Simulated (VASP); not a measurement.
Here is a VASP 6.6.1 calculation.

The input INCAR:

```
SYSTEM = Nd2Y2Cl
PREC = Accurate
ENCUT = 500
EDIFF = 1E-7
ISMEAR = 0
SIGMA = 0.1
LREAL = .False.
LASPH = .True.
NELM = 200
ALGO = Normal
ISIF = 3
LWAVE = .False.
LCHARG = .False.
GGA = PE
IBRION = 2
NSW = 90
EDIFFG = -0.04
GGA_COMPAT = .False.
NELMIN = 4
LMAXMIX = 6
```

The input KPOINTS:

```
regular mesh
0
Gamma
  6 6 2
  0 0 0
```

Contents of POSCAR:

```
Nd2Y2Cl
1.0
    3.9026631619      0.0000000000      0.0000000000
   -1.9513315810      3.3798054406      0.0000000000
    0.0000000000      0.0000000000     11.3704733045
Nd Y Cl
2 2 1
Direct
    0.3333333333      0.6666666667      0.8394395930
    0.6666666667      0.3333333333      0.1605604070
    0.3333333333      0.6666666667      0.3891867909
    0.6666666667      0.3333333333      0.6108132091
    0.0000000000      0.0000000000      0.0000000000
```

Potentials or basis: VASP PAW PBE potentials, release 64 (Nd_3, Y_sv, Cl), 4f in core.

Command:

```console
$ cat potpaw_PBE.64/Nd_3/POTCAR potpaw_PBE.64/Y_sv/POTCAR potpaw_PBE.64/Cl/POTCAR > POTCAR
$ mpirun -np 1 vasp_std > vasp.out
```

Question: Estimate the relaxed volume.

Answer: 31.22 Å³/atom.

Question: Estimate the relaxed cell.

Answer: a = 3.719 Å, b = 3.719 Å, c = 13.027 Å, α = 90.00°, β = 90.00°, γ = 120.00°.

Question: Predict the band gap on the k mesh.

Answer: Zero (an odd number of electrons rules out a gap without spin polarisation).

Forces in eV/Å, atoms in the order of the input:
```
Nd   0.000  0.000 -0.018
Nd   0.000  0.000  0.018
Y    0.000  0.000  0.008
Y    0.000  0.000 -0.008
Cl   0.000  0.000  0.000
```

Caveat: spin-orbit coupling is left out, which moves the levels of the heavy elements; the 4f electrons are frozen in the core, so they carry no moment and show no levels; the run has no spin polarisation. With open d or f shells a metallic result of PBE can be an artefact of self-interaction; +U or a hybrid may open a gap.

The PBE cell relaxation behind this (5 atoms in its input) took 6.3 min of wall time on one MPI rank of Intel Xeon 6975P-C (Granite Rapids). The host was shared with other jobs.
